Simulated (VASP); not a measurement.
A run of VASP 6.6.1:

The input INCAR:

```
SYSTEM = CaF2
ALGO = Normal ; EDIFF = 1E-6
ENCUT = 600 ; GGA = PS
GGA_COMPAT = .False. ; ISIF = 2
ISMEAR = 0 ; LASPH = .True.
LCHARG = .False. ; LREAL = .False.
LWAVE = .False. ; NBANDS = 19
NELM = 120 ; PREC = Accurate
SIGMA = 0.05
```

Contents of KPOINTS:

```
k-points
0
Gamma
  6 6 6
  0 0 0
```

The input POSCAR:

```
CaF2
1.0
    0.0000000000      2.7310000000      2.7310000000
    2.7310000000      0.0000000000      2.7310000000
    2.7310000000      2.7310000000      0.0000000000
Ca F
1 2
Direct
    0.0000000000      0.0000000000      0.0000000000
    0.2500000000      0.2500000000      0.2500000000
    0.7500000000      0.7500000000      0.7500000000
```

Potentials or basis: VASP PAW PBE potentials, release 64 (Ca_sv, F).

Run with:

```console
$ cat potpaw_PBE.64/Ca_sv/POTCAR potpaw_PBE.64/F/POTCAR > POTCAR
$ mpirun -np 1 vasp_std > vasp.out
```

Hardware: 1 thread of Intel(R) Xeon(R) Platinum 8259CL CPU @ 2.50GHz (Skylake/Cascade Lake), on a shared host.

**Question.** How long does it take, and how much memory?

**Answer.** It took 21 s on 1 thread of Intel(R) Xeon(R) Platinum 8259CL CPU @ 2.50GHz (Skylake/Cascade Lake) (shared host), peak memory 0.18 GiB. Counts: scf iterations 13, k points 16.
